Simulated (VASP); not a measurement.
# LaSi7O15 (a cell with a defect) in VASP: further runs

LaSi7O15 (a cell with a defect) is run at these levels: PBE; tasks: single point.

All numbers are computed with VASP 6.6.1; they aren't measurements. Logs are shortened: lines on timing, memory, paths and dates and some standing lists are left out, and cuts for length are marked.

### 1 The cell of the first run

The cell holds a defect, 23 atoms: a = 8.726 Å, b = 8.726 Å, c = 7.186 Å, α = 65.69°, β = 65.69°, γ = 48.63°.

### 2 Single point, PBE

Contents of INCAR:

```
SYSTEM = LaSi7O15
  ALGO = Normal
  EDIFF = 1E-6
  ENCUT = 520
  GGA = PE
  GGA_COMPAT = .FALSE.
  ISIF = 2
  ISMEAR = -1
  LASPH = .TRUE.
  LCHARG = .FALSE.
  LMAXMIX = 6
  LREAL = .FALSE.
  LWAVE = .FALSE.
  NBANDS = 82
  NELECT = 128.0
  NELM = 200
  PREC = Accurate
  SIGMA = 0.01
```

Contents of KPOINTS:

```
k-points
0
G
  1 1 1
  0 0 0
```

Contents of POSCAR:

```
LaSi7O15
1.0
    0.0000000000      5.0813926900      7.0944098900
    5.0813926900      0.0000000000      7.0944098900
    5.0813926900      5.0813926900      0.0000000000
Si La O
7 1 15
Direct
    0.2433225941      0.2540724980      0.4472484188
    0.7443156261      0.7447099949      0.9583303156
    0.0189586736      0.7069434378      0.1693375780
    0.6827130097      0.0398152688      0.5059533176
    0.4104338291      0.8549781869      0.3421524869
    0.9635557922      0.3047608924      0.8935862584
    0.0106095338      0.0077282358      0.3181976372
    0.4893249241      0.4931162756      0.7773452804
    0.1483505341      0.2125741762      0.6925167789
    0.5303700927      0.7847972704      0.1168131552
    0.9017735767      0.8918415906      0.3208399657
    0.4687719743      0.2052761014      0.4249647598
    0.8347065332      0.8026681545      1.0586383899
    0.2116819749      0.8355511555      0.4249772786
    0.7562489697      0.3411176015      0.9015347406
    0.0657012129      0.1240382609      0.0954981654
    0.5504028535      0.7037281403      0.5151887247
    0.3000383021      0.1029083056      0.3165835642
    0.9234162842      0.5123077695      0.9091519917
    0.2166733143      0.6904808042      1.0089137247
    0.7898368380      0.1520906203      0.4770618718
    0.0771071147      0.4945928447      0.3439846757
    0.6749755689      0.9058658746      0.7361109439
```

Potentials or basis: VASP PAW PBE potentials, release 64 (Si, La, O).

Run with:

```
cat potpaw_PBE.64/Si/POTCAR potpaw_PBE.64/La/POTCAR potpaw_PBE.64/O/POTCAR > POTCAR
mpirun -np 1 vasp_gam > vasp.out
```

OUTCAR:

```text
SYSTEM = LaSi7O15
   EDIFF = 1E-6
   ENCUT = 520
   GGA = PE
   ISIF = 2
   ISMEAR = -1
   LASPH = .TRUE.
   LREAL = .FALSE.
   NELECT = 128.0
   NELM = 200
   PREC = Accurate

 ion  position               nearest neighbor table
   1  0.243  0.254  0.447-   9 1.61  22 1.62  18 1.63  12 1.66   5 3.06   4 3.10   6 3.12
   2  0.744  0.745  0.958-  10 1.62  19 1.62  13 1.64  23 1.65   5 2.98   6 3.11   3 3.11
   3  0.019  0.707  0.169-  20 1.58  22 1.62  13 1.63  11 1.78   2 3.11
   4  0.683  0.040  0.506-  23 1.59  12 1.60  21 1.66  11 1.77   7 2.48   1 3.10
   5  0.410  0.855  0.342-  17 1.60  10 1.63  18 1.65  14 1.69   7 2.85   2 2.98   1 3.06   8 3.32

   6  0.964  0.305  0.894-  15 1.60   9 1.63  16 1.65  19 1.65   7 3.05   2 3.11   1 3.12
   7  0.011  0.008  0.318-  16 1.58  14 1.61  21 1.66  11 1.78   4 2.48   5 2.85   6 3.05
   8  0.489  0.493  0.777-  15 2.15  17 2.20  20 2.25   5 3.32
   9  0.148  0.213  0.693-   1 1.61   6 1.63
  10  0.530  0.785  0.117-   2 1.62   5 1.63
  11  0.902  0.892  0.321-   4 1.77   7 1.78   3 1.78
  12  0.469  0.205  0.425-   4 1.60   1 1.66
  13  0.835  0.803  0.059-   3 1.63   2 1.64
  14  0.212  0.836  0.425-   7 1.61   5 1.69
  15  0.756  0.341  0.902-   6 1.60   8 2.15
  16  0.066  0.124  0.095-   7 1.58   6 1.65
  17  0.550  0.704  0.515-   5 1.60   8 2.20
  18  0.300  0.103  0.317-   1 1.63   5 1.65
  19  0.923  0.512  0.909-   2 1.62   6 1.65
  20  0.217  0.690  0.009-   3 1.58   8 2.25
  21  0.790  0.152  0.477-   4 1.66   7 1.66
  22  0.077  0.495  0.344-   3 1.62   1 1.62
  23  0.675  0.906  0.736-   4 1.59   2 1.65

  LATTYP: Found a body centered tetragonal cell.
 ALAT       =     7.1861744579
 C/A-ratio  =     1.9744608015

  Lattice vectors:

 A1 = (  -5.0813926900,   0.0000000000,   7.0944098900)
 A2 = (   5.0813926900,   0.0000000000,   7.0944098900)
 A3 = (   0.0000000000,   5.0813926900,  -7.0944098900)

Analysis of symmetry for initial positions (statically):
=====================================================================
 Subroutine PRICEL returns:
 Original cell was already a primitive cell.

 Routine SETGRP: Setting up the symmetry group for a
 body centered tetragonal supercell.

 Subroutine GETGRP returns: Found  1 space group operations
 (whereof  1 operations were pure point group operations)
 out of a pool of 16 trial point group operations.

The static configuration has the point symmetry C_1 .

Analysis of symmetry for dynamics (positions and initial velocities):
=====================================================================
 Subroutine PRICEL returns:
 Original cell was already a primitive cell.

 Routine SETGRP: Setting up the symmetry group for a
 body centered tetragonal supercell.

 Subroutine GETGRP returns: Found  1 space group operations
 (whereof  1 operations were pure point group operations)
 out of a pool of 16 trial point group operations.

The dynamic configuration has the point symmetry C_1 .

 Subroutine INISYM returns: Found  1 space group operations
 (whereof  1 operations are pure point group operations),
 and found     1 'primitive' translations

----------------------------------------------------------------------------------------

                                     Primitive cell

  volume of cell :     366.3632

  direct lattice vectors                    reciprocal lattice vectors
     0.000000000  5.081392690  7.094409890    -0.098398221  0.098398221  0.070478025
     5.081392690  0.000000000  7.094409890     0.098398221 -0.098398221  0.070478025
     5.081392690  5.081392690  0.000000000     0.098398221  0.098398221 -0.070478025

  length of vectors
     8.726465685  8.726465685  7.186174458     0.155985806  0.155985806  0.155985806

  position of ions in fractional coordinates (direct lattice)
     0.243322594  0.254072498  0.447248419
     0.744315626  0.744709995  0.958330316
     0.018958674  0.706943438  0.169337578
     0.682713010  0.039815269  0.505953318
     0.410433829  0.854978187  0.342152487
     0.963555792  0.304760892  0.893586258
[... 15 lines left out ...]
     0.077107115  0.494592845  0.343984676
     0.674975569  0.905865875  0.736110944

  ion indices of the primitive-cell ions
   primitive index   ion index
                 1           1
                 2           2
                 3           3
                 4           4
                 5           5
                 6           6
[... 15 lines left out ...]
                22          22
                23          23

----------------------------------------------------------------------------------------

 KPOINTS: k-points

Automatic generation of k-mesh.
 Grid dimensions read from file:
 generate k-points for:    1    1    1

 Generating k-lattice:

  Cartesian coordinates                     Fractional coordinates (reciprocal lattice)
    -0.098398221  0.098398221  0.070478025     1.000000000  0.000000000  0.000000000
     0.098398221 -0.098398221  0.070478025     0.000000000  1.000000000  0.000000000
     0.098398221  0.098398221 -0.070478025    -0.000000000 -0.000000000  1.000000000

  Length of vectors
     0.155985806  0.155985806  0.155985806

  Shift w.r.t. Gamma in fractional coordinates (k-lattice)
     0.000000000  0.000000000  0.000000000

 Subroutine IBZKPT returns following result:
 ===========================================

 Found      1 irreducible k-points:

 Following reciprocal coordinates:
            Coordinates               Weight
  0.000000  0.000000  0.000000      1.000000
   k-points           NKPTS =      1   k-points in BZ     NKDIM =      1   number of bands    NBANDS=     82
   number of dos      NEDOS =    301   number of ions     NIONS =     23
   total plane-waves  NPLWV = 264600
   dimension x,y,z NGX =    70 NGY =   70 NGZ =   54
   dimension x,y,z NGXF=   140 NGYF=  140 NGZF=  108
   ions per type =               7   1  15
   NGX,Y,Z   is equivalent  to a cutoff of  13.34, 13.34, 12.49 a.u.
   NGXF,Y,Z  is equivalent  to a cutoff of  26.67, 26.67, 24.98 a.u.
 SYSTEM =  LaSi7O15
   PREC   = accura    normal or accurate (medium, high low for compatibility)
   ISTART =      0    job   : 0-new  1-cont  2-samecut
   ICHARG =      2    charge: 1-file 2-atom 10-const
   ISPIN  =      1    spin polarized calculation?
   LNONCOLLINEAR =      F non collinear calculations
   LSORBIT =      F    spin-orbit coupling
   LASPH  =      T    aspherical Exc in radial PAW
   ENCUT  =  520.0 eV  38.22 Ry    6.18 a.u.  16.23 16.23 13.36*2*pi/ulx,y,z
   NELM   =    200;   NELMIN=  2; NELMDL= -5     # of ELM steps
   EDIFF  = 0.1E-05   stopping-criterion for ELM
   LREAL  =      F    real-space projection
   EDIFFG = 0.1E-04   stopping-criterion for IOM
   NSW    =      0    number of steps for IOM
   IBRION =     -1    ionic relax: 0-MD 1-quasi-New 2-CG
   NFREE  =      0    steps in history (QN), initial steepest desc. (CG)
   ISIF   =      2    stress and relaxation
   ISYM   =      2    0-nonsym 1-usesym 2-fastsym
   POTIM  = 0.5000    time-step for ionic-motion
   TEBEG  =    0.0;   TEEND  =   0.0 temperature during run
   PSTRESS=    0.0 pullay stress
   NELECT =     128.0000    total number of electrons
   NUPDOWN=      -1.0000    fix difference up-down
   EMIN   =  10.00;   EMAX   =-10.00  energy-range for DOS
   EFERMI =   0.00;   METHOD = LEGACY
   ISMEAR =    -1;   SIGMA  =   0.01  broadening in eV -4-tet -1-fermi 0-gaus
   EFERMI_NEDOS =   21; number of points for ismear=-14 and -15
   IALGO  =     38    algorithm
   IMIX   =      4    mixing-type and parameters
     AMIX     =   0.40;   BMIX     =  1.00
     AMIX_MAG =   1.60;   BMIX_MAG =  1.00
  volume/ion in A,a.u.               =      15.93       107.49
  Fermi-wavevector in a.u.,A,eV,Ry     =   1.153031  2.178912 18.088672  1.329480
  Thomas-Fermi vector in A             =   2.289678
   LORBIT       =      0    0 simple, 1 ext, 2 COOP (PROOUT), +10 PAW based schemes
   GGA     = PE    functional components
   LHFCALC =     F    Hartree Fock is set to
   AEXX    =    0.0000 exact exchange contribution
   IVDW    =     0    specifies the selected vdW correction
   LEPSILON=     F    determine dielectric tensor
   LRPA    =     F    only Hartree local field effects (RPA)
 non-spin polarized calculation
  energy-cutoff  :      520.00
  volume of cell :      366.36
 maximum number of plane-waves:      4932
 NGX is ok and might be reduce to    70
   NGX = 33   NGY = 33   NGZ = 27

 number of electron     127.9999997 magnetization

 Free energy of the ion-electron system (eV)
  ---------------------------------------------------
  ext. energy  EPLUGINS =         0.00000000
  ---------------------------------------------------
  free energy    TOTEN  =      -183.15425455 eV

  energy without entropy =     -183.15425455  energy(sigma->0) =     -183.15425455

 E-fermi :   0.8568     XC(G=0):  -8.1784

 val. band max:        0.4960314168   @ k =   0.0000   0.0000   0.0000
 cond. band min:       5.0705559549   @ k =   0.0000   0.0000   0.0000
 fundamental gap:      4.5745245381
 Fermi energy:         0.8568171534

 k-point     1 :       0.0000    0.0000    0.0000
  band No.  band energies     occupation
      1     -29.0543      2.00000
      2     -19.9575      2.00000
      3     -18.6441      2.00000
      4     -18.3526      2.00000
      5     -18.2699      2.00000
      6     -18.2291      2.00000
[... 68 lines left out ...]
     75       7.3331      0.00000
     76       7.8043      0.00000
 [bands above 76 left out]

------------------------ aborting loop because EDIFF is reached ----------------------------------------

  FORCE on cell =-STRESS in cart. coord.  units (eV):
  Direction    XX          YY          ZZ          XY          YZ          ZX
  --------------------------------------------------------------------------------------
  -------------------------------------------------------------------------------------
  Total      -11.3814406     -4.8873045     -1.4836936     -0.1498052      0.2127322     -1.8368340
  in kB      -49.7732534    -21.3731329     -6.4884806     -0.6551275      0.9303194     -8.0328325
  external PRESSURE =     -25.8782890 kB  Pullay stress =       0.0000000 kB

 VOLUME and BASIS-vectors are now :
 -----------------------------------------------------------------------------
  energy-cutoff  :      520.00
  volume of cell :      366.36
      direct lattice vectors                 reciprocal lattice vectors
     0.000000000  5.081392690  7.094409890    -0.098398221  0.098398221  0.070478025
     5.081392690  0.000000000  7.094409890     0.098398221 -0.098398221  0.070478025
     5.081392690  5.081392690  0.000000000     0.098398221  0.098398221 -0.070478025

 POSITION                                       TOTAL-FORCE (eV/Angst)
 -----------------------------------------------------------------------------------
      3.56369      3.50906      3.52872        -0.000032     -0.011052      0.010879
      8.65382      8.65181     10.56376        -0.006263     -0.044107      0.015975
      4.45273      0.95681      5.14985         0.084890     -0.007762     -0.048307
      2.77326      6.04008      5.12591         0.003280     -0.013702     -0.039711
      6.08309      3.82419      8.97735        -0.004444     -0.066275     -0.004198
      6.08927      9.43687      8.99796        -0.030076      0.072485      0.048040
[... 15 lines left out ...]
      4.26114      2.13973      4.05587        -0.001799     -0.001185      0.013981
      8.34353      7.17028     11.21514        -0.006798      0.025746      0.000302
 -----------------------------------------------------------------------------------
    total drift:                               -0.000764      0.001229      0.000334

  FREE ENERGIE OF THE ION-ELECTRON SYSTEM (eV)
  ---------------------------------------------------
  free  energy   TOTEN  =      -183.1542545494 eV

  energy  without entropy=     -183.1542545494  energy(sigma->0) =     -183.15425455
```

It took 84 s on 1 thread of Intel Xeon Platinum 8488C (Sapphire Rapids), shared host; peak memory 0.56 GiB.

Results:

| Property | Result |
| --- | --- |
| Free energy | -183.1543 eV |
| Largest force | 0.118 eV/Å |

Forces in eV/Å, atoms in the order of the input:
```
Si   0.000 -0.011  0.011
Si  -0.006 -0.044  0.016
Si   0.085 -0.008 -0.048
Si   0.003 -0.014 -0.040
Si  -0.004 -0.066 -0.004
Si  -0.030  0.072  0.048
Si  -0.018  0.012  0.016
La   0.016  0.022  0.035
O    0.017 -0.009  0.003
O    0.006  0.007 -0.005
O   -0.024 -0.004 -0.013
O    0.002 -0.022 -0.024
O   -0.006  0.000 -0.011
O   -0.004  0.034 -0.004
O    0.013 -0.082 -0.062
O   -0.001 -0.040  0.012
O    0.012  0.097 -0.030
O   -0.012  0.011 -0.011
O   -0.013  0.001 -0.013
O   -0.087  0.016  0.079
O    0.059  0.003  0.029
O   -0.002 -0.001  0.014
O   -0.007  0.026  0.000
```

Caveat: the k points lie up to 0.98 Å⁻¹ apart; the cell carries a net charge on a neutralising background, which shifts energy and pressure; the cell is charged against a uniform background, so pressure and absolute levels hang on convention; spin-orbit coupling is left out, which moves the levels of the heavy elements.

(Part 1 of 2 ends here.)
